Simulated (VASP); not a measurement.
The system is LiF.

```
Li F
1.0
     0.03990    1.99487    1.99487
     1.99487    0.03990    1.99487
     2.03477    2.03477    0.00000
Li F
1 1
Direct
  0.00000 0.00000 0.00000
  0.50000 0.50000 0.50000
```

This cell differs from its parent crystal: shear xy strain +4.0%.

Base run:

```yaml
Program: VASP 6.6.1
Functional: r2SCAN
Potentials_or_basis: VASP PAW PBE potentials, release 64 (Li_sv, F)
Cutoff: 830 eV
k_mesh: 10 × 10 × 10
Occupations: gaussian, width 0.01 eV
Spin: no spin polarisation
```

Its results: band gap on the k mesh 10.43 eV; pressure -0.4 GPa.

Q: The run is repeated on the same cell with these changes: functional from r2SCAN to PBE; cutoff from 830 eV to 750 eV; k mesh from 10 × 10 × 10 to 6 × 6 × 6. What comes out?

A: Band gap on the k mesh 9.22 eV; pressure 3.7 GPa.

Several settings changed at once.

Caveats: some runs use coarse meshes; the PAW data sets were made with another functional, which shifts forces and pressure a little (at least some runs).

A k mesh can miss the band edges.

Wall-clock times with 2 atoms in the input: PBE single point, 6.9 s; r2SCAN single point, 1.9 min. They ran on one MPI rank of Intel Xeon 6975P-C (Granite Rapids). Launch command: `mpirun -np 1 vasp_std > vasp.out`. Each time covers all that its run computed. The hosts were shared with other jobs, which can slow a run.
